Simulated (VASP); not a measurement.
## Fe: single point with PBE

Fe:

```
Fe
1.0
     2.30574    0.00000    0.00000
    -1.15287    1.99683    0.00000
     0.00000    0.00000    2.20260
Fe
1
Direct
  0.00000 0.00000 0.00000
```

This isn't the form of Fe at room conditions, which is bcc.

```
Program             : VASP 6.6.1
Task                : single point
Functional          : PBE
Potentials or basis : VASP PAW PBE potentials, release 64 (Fe_sv)
Cutoff              : 690 eV
k mesh              : 18 × 18 × 16
Occupations         : fermi-dirac, width 0.08 eV
Spin                : collinear spin, ferromagnetic start
Starting moments    : [2.5] μB
```

- Pressure: 45.4 GPa
- Net moment: 1.82 μB per cell
- Site moments: Fe +1.76 μB
- Valence electrons inside the program's atomic spheres: Fe 13.91

Stress tensor (GPa, compression positive):
```
45.34  0.00  0.00
 0.00 45.34  0.00
 0.00  0.00 45.57
```

Levels at points of the mesh, in eV from the Fermi level:
Spin up:
| k point | band 6 | band 7 | band 8 | band 9 | band 10 | band 11 | band 12 | band 13 |
| --- | --- | --- | --- | --- | --- | --- | --- | --- |
| (0.00, 0.00, 0.00) | -4.78 | -2.43 | -2.43 | -0.01 | -0.01 | 20.92 | 22.84 | 27.17 |
| (0.50, 0.00, 0.00) | -3.86 | -1.76 | -0.40 | -0.36 | 0.71 | 7.69 | 18.44 | 25.36 |
| (0.00, 0.00, 0.50) | -1.98 | -1.98 | -1.90 | -1.59 | -1.59 | 6.13 | 27.92 | 31.02 |
| (0.50, 0.00, 0.50) | -4.41 | -2.35 | 0.84 | 1.61 | 7.29 | 7.45 | 14.06 | 17.38 |
Spin down:
```tsv
k point	band 4	band 5	band 6	band 7	band 8	band 9	band 10	band 11
(0.00, 0.00, 0.00)	-51.62	-9.04	-3.81	-0.93	-0.93	2.67	2.67	21.53
(0.50, 0.00, 0.00)	-51.52	-4.75	-2.85	-0.18	0.68	2.27	2.45	8.77
(0.00, 0.00, 0.50)	-51.71	-4.21	-1.69	-0.43	-0.43	0.90	0.90	7.17
(0.50, 0.00, 0.50)	-51.89	-4.58	-3.18	0.01	2.60	2.95	7.68	7.81
```

It took 91 s on 1 thread of Intel(R) Xeon(R) Platinum 8488C (Sapphire Rapids) (shared host), peak memory 0.23 GiB.

Caveat: the cell stands under pressure.
